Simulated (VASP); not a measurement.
# Ga2AsP (P3m1) in VASP: settings compared, part 2 of 2

VASP 6.6.1. The steps go on from the part before.

## 3. Single point, PBEsol

Contents of INCAR:

```
SYSTEM = Ga2AsP
PREC = Accurate
ENCUT = 500
EDIFF = 1E-6
ISMEAR = 0
SIGMA = 0.01
LREAL = .FALSE.
LASPH = .TRUE.
NELM = 120
ALGO = Normal
ISIF = 2
LWAVE = .FALSE.
LCHARG = .FALSE.
GGA = PS
NBANDS = 26
GGA_COMPAT = .FALSE.
```

Contents of KPOINTS:

```
Automatic mesh
0
G
  6 6 2
  0 0 0
```

Contents of POSCAR:

```
Ga2AsP
1.0
    3.9183897683      0.0000000000      0.0000000000
   -1.9591948842      3.3934250813      0.0000000000
    0.0000000000      0.0000000000      6.4588142349
P As Ga
1 1 2
Direct
    0.6666666667      0.3333333333     -0.0001326269
    0.3333333333      0.6666666667      0.4988408438
    0.6666666667      0.3333333333      0.6329185597
    0.3333333333      0.6666666667      0.1183732232
```

Potentials or basis: VASP PAW PBE potentials, release 64 (P, As, Ga_d).

On the command line:

```console
> cat potpaw_PBE.64/P/POTCAR potpaw_PBE.64/As/POTCAR potpaw_PBE.64/Ga_d/POTCAR > POTCAR
> mpirun -np 1 vasp_std > vasp.out
```

OUTCAR:

```text
SYSTEM = Ga2AsP
   PREC = Accurate
   ENCUT = 500
   EDIFF = 1E-6
   ISMEAR = 0
   LREAL = .FALSE.
   LASPH = .TRUE.
   NELM = 120
   ISIF = 2
   GGA = PS

 ion  position               nearest neighbor table
   1  0.667  0.333  1.000-   3 2.37   4 2.39   4 2.39   4 2.39
   2  0.333  0.667  0.499-   3 2.42   3 2.42   3 2.42   4 2.46
   3  0.667  0.333  0.633-   1 2.37   2 2.42   2 2.42   2 2.42
   4  0.333  0.667  0.118-   1 2.39   1 2.39   1 2.39   2 2.46

  LATTYP: Found a hexagonal cell.
 ALAT       =     3.9183897683
 C/A-ratio  =     1.6483337842

  Lattice vectors:

 A1 = (   3.9183897683,   0.0000000000,   0.0000000000)
 A2 = (  -1.9591948842,   3.3934250813,   0.0000000000)
 A3 = (   0.0000000000,   0.0000000000,   6.4588142349)

Analysis of symmetry for initial positions (statically):
=====================================================================
 Subroutine PRICEL returns:
 Original cell was already a primitive cell.

 Routine SETGRP: Setting up the symmetry group for a
 hexagonal supercell.

 Subroutine GETGRP returns: Found  6 space group operations
 (whereof  6 operations were pure point group operations)
 out of a pool of 24 trial point group operations.

The static configuration has the point symmetry C_3v.

Analysis of symmetry for dynamics (positions and initial velocities):
=====================================================================
 Subroutine PRICEL returns:
 Original cell was already a primitive cell.

 Routine SETGRP: Setting up the symmetry group for a
 hexagonal supercell.

 Subroutine GETGRP returns: Found  6 space group operations
 (whereof  6 operations were pure point group operations)
 out of a pool of 24 trial point group operations.

The dynamic configuration has the point symmetry C_3v.

 Subroutine INISYM returns: Found  6 space group operations
 (whereof  6 operations are pure point group operations),
 and found     1 'primitive' translations

----------------------------------------------------------------------------------------

                                     Primitive cell

  volume of cell :      85.8813

  direct lattice vectors                    reciprocal lattice vectors
     3.918389768  0.000000000  0.000000000     0.255206873  0.147343757  0.000000000
    -1.959194884  3.393425081  0.000000000     0.000000000  0.294687514  0.000000000
     0.000000000  0.000000000  6.458814235     0.000000000  0.000000000  0.154827181

  length of vectors
     3.918389768  3.918389768  6.458814235     0.294687514  0.294687514  0.154827181

  position of ions in fractional coordinates (direct lattice)
     0.666666667  0.333333333  0.999867373
     0.333333333  0.666666667  0.498840844
     0.666666667  0.333333333  0.632918560
     0.333333333  0.666666667  0.118373223

  ion indices of the primitive-cell ions
   primitive index   ion index
                 1           1
                 2           2
                 3           3
                 4           4

----------------------------------------------------------------------------------------

 KPOINTS: Automatic mesh

Automatic generation of k-mesh.
 Grid dimensions read from file:
 generate k-points for:    6    6    2

 Generating k-lattice:

  Cartesian coordinates                     Fractional coordinates (reciprocal lattice)
     0.042534479  0.024557293  0.000000000     0.166666667  0.000000000  0.000000000
     0.000000000  0.049114586  0.000000000     0.000000000  0.166666667  0.000000000
     0.000000000  0.000000000  0.077413590     0.000000000  0.000000000  0.500000000

  Length of vectors
     0.049114586  0.049114586  0.077413590

  Shift w.r.t. Gamma in fractional coordinates (k-lattice)
     0.000000000  0.000000000  0.000000000

 Subroutine IBZKPT returns following result:
 ===========================================

 Found     14 irreducible k-points:

 Following reciprocal coordinates:
            Coordinates               Weight
  0.000000  0.000000  0.000000      1.000000
  0.166667  0.000000  0.000000      6.000000
  0.333333  0.000000  0.000000      6.000000
  0.500000  0.000000  0.000000      3.000000
  0.166667  0.166667  0.000000      6.000000
  0.333333  0.166667  0.000000     12.000000
  0.333333  0.333333  0.000000      2.000000
  0.000000  0.000000  0.500000      1.000000
  0.166667  0.000000  0.500000      6.000000
  0.333333  0.000000  0.500000      6.000000
  0.500000  0.000000  0.500000      3.000000
  0.166667  0.166667  0.500000      6.000000
  0.333333  0.166667  0.500000     12.000000
  0.333333  0.333333  0.500000      2.000000
   k-points           NKPTS =     14   k-points in BZ     NKDIM =     14   number of bands    NBANDS=     26
   number of dos      NEDOS =    301   number of ions     NIONS =      4
   total plane-waves  NPLWV =  43200
   dimension x,y,z NGX =    30 NGY =   30 NGZ =   48
   dimension x,y,z NGXF=    60 NGYF=   60 NGZF=   96
   ions per type =               1   1   2
   NGX,Y,Z   is equivalent  to a cutoff of  12.73, 12.73, 12.35 a.u.
   NGXF,Y,Z  is equivalent  to a cutoff of  25.46, 25.46, 24.71 a.u.
 SYSTEM =  Ga2AsP
   PREC   = accura    normal or accurate (medium, high low for compatibility)
   ISTART =      0    job   : 0-new  1-cont  2-samecut
   ICHARG =      2    charge: 1-file 2-atom 10-const
   ISPIN  =      1    spin polarized calculation?
   LNONCOLLINEAR =      F non collinear calculations
   LSORBIT =      F    spin-orbit coupling
   LASPH  =      T    aspherical Exc in radial PAW
   ENCUT  =  500.0 eV  36.75 Ry    6.06 a.u.   7.14  7.14 11.78*2*pi/ulx,y,z
   NELM   =    120;   NELMIN=  2; NELMDL= -5     # of ELM steps
   EDIFF  = 0.1E-05   stopping-criterion for ELM
   LREAL  =      F    real-space projection
[... 7 lines left out ...]
   TEBEG  =    0.0;   TEEND  =   0.0 temperature during run
   PSTRESS=    0.0 pullay stress
   NELECT =      36.0000    total number of electrons
   NUPDOWN=      -1.0000    fix difference up-down
   EMIN   =  10.00;   EMAX   =-10.00  energy-range for DOS
   EFERMI =   0.00;   METHOD = LEGACY
   ISMEAR =     0;   SIGMA  =   0.01  broadening in eV -4-tet -1-fermi 0-gaus
   EFERMI_NEDOS =   21; number of points for ismear=-14 and -15
   IALGO  =     38    algorithm
   IMIX   =      4    mixing-type and parameters
     AMIX     =   0.40;   BMIX     =  1.00
     AMIX_MAG =   1.60;   BMIX_MAG =  1.00
  volume/ion in A,a.u.               =      21.47       144.89
  Fermi-wavevector in a.u.,A,eV,Ry     =   1.225207  2.315305 20.424140  1.501132
  Thomas-Fermi vector in A             =   2.360253
   LORBIT       =      0    0 simple, 1 ext, 2 COOP (PROOUT), +10 PAW based schemes
   GGA     = PS    functional components
   LHFCALC =     F    Hartree Fock is set to
   AEXX    =    0.0000 exact exchange contribution
   IVDW    =     0    specifies the selected vdW correction
   LEPSILON=     F    determine dielectric tensor
   LRPA    =     F    only Hartree local field effects (RPA)
 non-spin polarized calculation
 Gauss-broadening in eV      SIGMA  =   0.01
  energy-cutoff  :      500.00
  volume of cell :       85.88
 maximum number of plane-waves:      2208
 NGX is ok and might be reduce to    30
   NGX = 15   NGY = 15   NGZ = 23

 number of electron      36.0000020 magnetization

 Free energy of the ion-electron system (eV)
  ---------------------------------------------------
  ext. energy  EPLUGINS =         0.00000000
  ---------------------------------------------------
  free energy    TOTEN  =       -18.92961669 eV

  energy without entropy =      -18.92961669  energy(sigma->0) =      -18.92961669

 E-fermi :   4.3732     XC(G=0):  -9.8740

 val. band max:        4.3197589901   @ k =   0.0000   0.0000   0.0000
 cond. band min:       5.1306150436   @ k =   0.0000   0.0000   0.0000
 fundamental gap:      0.8108560535
 Fermi energy:         4.3732372725

 k-point     1 :       0.0000    0.0000    0.0000
  band No.  band energies     occupation
      1     -10.6512      2.00000
      2     -10.5872      2.00000
      3     -10.5872      2.00000
      4     -10.5145      2.00000
      5     -10.5145      2.00000
      6     -10.4875      2.00000
[... 18 lines left out ...]
     25       9.6720      0.00000
     26      11.8159      0.00000
[... 354 lines left out ...]
      4     -10.5202      2.00000
      5     -10.5139      2.00000
      6     -10.5022      2.00000
[... 18 lines left out ...]
     25      11.8157      0.00000
     26      11.9131      0.00000

------------------------ aborting loop because EDIFF is reached ----------------------------------------

  FORCE on cell =-STRESS in cart. coord.  units (eV):
  Direction    XX          YY          ZZ          XY          YZ          ZX
  --------------------------------------------------------------------------------------
  -------------------------------------------------------------------------------------
  Total       -0.2224342     -0.2224342     -0.3184334      0.0000000      0.0000000     -0.0000000
  in kB       -4.1496686     -4.1496686     -5.9406031      0.0000000      0.0000000     -0.0000000
  external PRESSURE =      -4.7466467 kB  Pullay stress =       0.0000000 kB

 VOLUME and BASIS-vectors are now :
 -----------------------------------------------------------------------------
  energy-cutoff  :      500.00
  volume of cell :       85.88
      direct lattice vectors                 reciprocal lattice vectors
     3.918389768  0.000000000  0.000000000     0.255206873  0.147343757  0.000000000
    -1.959194884  3.393425081  0.000000000     0.000000000  0.294687514  0.000000000
     0.000000000  0.000000000  6.458814235     0.000000000  0.000000000  0.154827181

 POSITION                                       TOTAL-FORCE (eV/Angst)
 -----------------------------------------------------------------------------------
      1.95919      1.13114      6.45796         0.000000      0.000000      0.028484
     -0.00000      2.26228      3.22192         0.000000      0.000000     -0.020488
      1.95919      1.13114      4.08790        -0.000000     -0.000000      0.021811
     -0.00000      2.26228      0.76455        -0.000000     -0.000000     -0.029807
 -----------------------------------------------------------------------------------
    total drift:                                0.000000     -0.000001     -0.000265

  FREE ENERGIE OF THE ION-ELECTRON SYSTEM (eV)
  ---------------------------------------------------
  free  energy   TOTEN  =       -18.9296166879 eV

  energy  without entropy=      -18.9296166879  energy(sigma->0) =      -18.92961669
```

OSZICAR:

```text
N       E                     dE             d eps       ncg     rms          rms(c)
DAV:   1     0.236209398750E+03    0.23621E+03   -0.16586E+04   728   0.194E+03
DAV:   2     0.964915681979E+01   -0.22656E+03   -0.21793E+03   800   0.429E+02
DAV:   3    -0.184678024206E+02   -0.28117E+02   -0.27808E+02   906   0.122E+02
DAV:   4    -0.193966985365E+02   -0.92890E+00   -0.92580E+00   858   0.228E+01
DAV:   5    -0.194193466137E+02   -0.22648E-01   -0.22618E-01   934   0.339E+00    0.502E+00
DAV:   6    -0.190011755542E+02    0.41817E+00   -0.65505E-01  1028   0.134E+01    0.292E+00
DAV:   7    -0.189327370686E+02    0.68438E-01   -0.28807E-01   924   0.356E+00    0.103E+00
DAV:   8    -0.189295247723E+02    0.32123E-02   -0.51071E-02   922   0.283E+00    0.189E-01
DAV:   9    -0.189294549938E+02    0.69778E-04   -0.60284E-03   966   0.121E+00    0.858E-02
DAV:  10    -0.189295189451E+02   -0.63951E-04   -0.66058E-04   876   0.231E-01    0.397E-02
DAV:  11    -0.189296165929E+02   -0.97648E-04   -0.14573E-04   890   0.725E-02    0.143E-02
DAV:  12    -0.189296140513E+02    0.25417E-05   -0.17052E-05   886   0.409E-02    0.897E-03
DAV:  13    -0.189296166256E+02   -0.25744E-05   -0.50650E-06   668   0.158E-02    0.158E-03
DAV:  14    -0.189296166879E+02   -0.62214E-07   -0.30838E-07   478   0.378E-03
   1 F= -.18929617E+02 E0= -.18929617E+02  d E =-.595080E-16
```

Run time: 55 s. Hardware: 1 thread of Intel Xeon 8481C, shared host; peak memory 0.2 GiB.

What came out:

- Free energy: -18.9296 eV
- Pressure: -0.5 GPa
- Largest force: 0.030 eV/Å
- Band gap on the k mesh: 0.81 eV

Forces in eV/Å, atoms in the order of the input:
```
P    0.000  0.000  0.028
As   0.000  0.000 -0.020
Ga   0.000  0.000  0.022
Ga   0.000  0.000 -0.030
```

Caveat: the k points lie up to 0.49 Å⁻¹ apart; the PAW data sets were made with another functional, which shifts forces and pressure a little. A k mesh can miss the band edges.

## 4. Single point, r2SCAN

POSCAR is that of step 3.

Contents of INCAR.step1:

```
SYSTEM = Ga2AsP
PREC     = Accurate       ! precision mode
ENCUT    = 550            ! plane-wave cutoff, eV
ISMEAR   = 0              ! smearing method
SIGMA    = 0.01           ! smearing width, eV
LREAL    = .FALSE.        ! projectors in reciprocal space
LASPH    = .TRUE.         ! aspherical terms in the spheres
NELM     = 120            ! most SCF steps
NBANDS   = 26             ! bands
GGA      = PE             ! functional
ALGO     = Normal         ! electronic algorithm
EDIFF    = 1E-5           ! SCF threshold, eV
LWAVE    = .TRUE.         ! write WAVECAR
LCHARG   = .FALSE.        ! write CHGCAR
GGA_COMPAT= .FALSE.
```

Contents of INCAR.step2:

```
SYSTEM = Ga2AsP
PREC     = Accurate       ! precision mode
ENCUT    = 550            ! plane-wave cutoff, eV
EDIFF    = 1E-6           ! SCF threshold, eV
ISMEAR   = 0              ! smearing method
SIGMA    = 0.01           ! smearing width, eV
LREAL    = .FALSE.        ! projectors in reciprocal space
LASPH    = .TRUE.         ! aspherical terms in the spheres
NELM     = 120            ! most SCF steps
ALGO     = Normal         ! electronic algorithm
ISIF     = 2              ! what is computed and relaxed
LWAVE    = .FALSE.        ! write WAVECAR
LCHARG   = .TRUE.         ! write CHGCAR
METAGGA  = R2SCAN         ! meta-GGA
LMIXTAU  = .TRUE.       
LELF     = .TRUE.         ! ELF
LVHAR    = .TRUE.       
NBANDS   = 26             ! bands
ISTART   = 1            
GGA_COMPAT= .FALSE.
```

KPOINTS is that of step 3.

On the command line:

```console
> cat potpaw_PBE.64/P/POTCAR potpaw_PBE.64/As/POTCAR potpaw_PBE.64/Ga_d/POTCAR > POTCAR
> cp INCAR.step1 INCAR
> mpirun -np 1 vasp_std > vasp.out
> cp INCAR.step2 INCAR
> mpirun -np 1 vasp_std > vasp.out
```

Run time: 2.4 min. Hardware: 1 thread of Intel Xeon (Emerald Rapids), shared host; peak memory 0.23 GiB.

The run converged. Its results:

```yaml
Free_energy: -48.4334 eV
Pressure: 0.0 GPa
Largest_force: 0.016 eV/Å
Band_gap_on_the_k_mesh: 1.27 eV
```

Forces on the atoms (eV/Å):
```
P    0.000  0.000  0.015
As   0.000  0.000 -0.016
Ga   0.000  0.000  0.000
Ga   0.000  0.000  0.001
```

Stress tensor (GPa, compression positive):
```
 0.02  0.00  0.00
 0.00  0.02  0.00
 0.00  0.00 -0.07
```

Levels at points of the mesh, in eV from the valence-band top:
| k point | band 16 | band 17 | band 18 | band 19 | band 20 | band 21 |
| --- | --- | --- | --- | --- | --- | --- |
| (0.00, 0.00, 0.00) | -0.29 | 0.00 | 0.00 | 1.27 | 1.58 | 3.74 |
| (0.50, 0.00, 0.00) | -2.97 | -2.60 | -1.31 | 1.58 | 2.91 | 4.00 |
| (0.00, 0.00, 0.50) | -1.14 | -0.49 | -0.49 | 1.83 | 2.35 | 4.35 |
| (0.50, 0.00, 0.50) | -2.49 | -2.22 | -2.03 | 1.57 | 1.80 | 3.06 |

Caveat: the k points lie up to 0.49 Å⁻¹ apart; the PAW data sets were made with another functional, which shifts forces and pressure a little. A k mesh can miss the band edges.

## 5. Overview

```csv
level,cutoff (eV),gap on the mesh (eV),pressure (GPa),largest force (eV/Å)
PBE,500,0.88,2.6,0.05
PBEsol,500,0.81,-0.5,0.03
r2SCAN,550,1.27,0.0,0.02
```

Alike in all rows: task single point; potentials or basis VASP PAW PBE potentials, release 64 (P, As, Ga_d); no spin polarisation; cell as given; k mesh 6 × 6 × 2; smearing gaussian 0.01 eV.

Caveats: all runs use coarse meshes; the PAW data sets were made with another functional, which shifts forces and pressure a little (at least some runs).

Total energies depend on the potentials used, so only differences within one code and one set of settings carry meaning.
